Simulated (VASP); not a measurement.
Here is a VASP 6.6.1 calculation.

POSCAR

```
Lu
1.0
    3.5028622111      0.0000000000      0.0000000000
   -1.7514311056      3.0335676607      0.0000000000
    0.0000000000      0.0000000000      5.4517908149
Lu
2
Direct
    0.3333333333      0.6666666667      0.7500000000
    0.6666666667      0.3333333333      0.2500000000
```

Contents of INCAR.step1:

```
SYSTEM = Lu
PREC     = Accurate       ! precision mode
ENCUT    = 520            ! plane-wave cutoff, eV
ISMEAR   = 0              ! smearing method
SIGMA    = 0.05           ! smearing width, eV
LREAL    = .False.        ! projectors in reciprocal space
LASPH    = .True.         ! aspherical terms in the spheres
NELM     = 80             ! most SCF steps
NBANDS   = 32             ! bands
GGA      = PE             ! functional
ALGO     = Normal         ! electronic algorithm
EDIFF    = 1E-4           ! SCF threshold, eV
LWAVE    = .True.         ! write WAVECAR
LCHARG   = .False.        ! write CHGCAR
```

The input INCAR.step2:

```
SYSTEM = Lu
PREC     = Accurate       ! precision mode
ENCUT    = 520            ! plane-wave cutoff, eV
EDIFF    = 1E-6           ! SCF threshold, eV
ISMEAR   = 0              ! smearing method
SIGMA    = 0.05           ! smearing width, eV
LREAL    = .False.        ! projectors in reciprocal space
LASPH    = .True.         ! aspherical terms in the spheres
NELM     = 80             ! most SCF steps
ALGO     = Normal         ! electronic algorithm
ISIF     = 2              ! what is computed and relaxed
LWAVE    = .False.        ! write WAVECAR
LCHARG   = .False.        ! write CHGCAR
METAGGA  = R2SCAN         ! meta-GGA
LMIXTAU  = .True.       
NBANDS   = 32             ! bands
ISTART   = 1
```

File KPOINTS:

```
regular mesh
0
Gamma
  14 14 8
  0 0 0
```

Potentials or basis: VASP PAW PBE potentials, release 64 (Lu).

Command:

```bash
$ cat potpaw_PBE.64/Lu/POTCAR > POTCAR
$ cp INCAR.step1 INCAR
$ mpirun -np 1 vasp_std > vasp.out
$ cp INCAR.step2 INCAR
$ mpirun -np 1 vasp_std > vasp.out
```

Question: What does it give for the band gap on the k mesh?

Answer: Zero (bands 25 and 26 overlap by 2.02 eV).

Question: What does it give for the pressure?

Answer: 0.4 GPa.

Stress tensor (GPa, compression positive):
```
0.32 0.00 0.00
0.00 0.32 0.00
0.00 0.00 0.43
```

Caveat: the PAW data sets were made with another functional, which shifts forces and pressure a little; spin-orbit coupling is left out, which moves the levels of the heavy elements.

Cost: the r2SCAN single point behind this (2 atoms in its input) needed 14 min on one MPI rank of Intel Xeon Platinum 8259CL (Skylake/Cascade Lake). The host was shared with other jobs, which can slow a run.
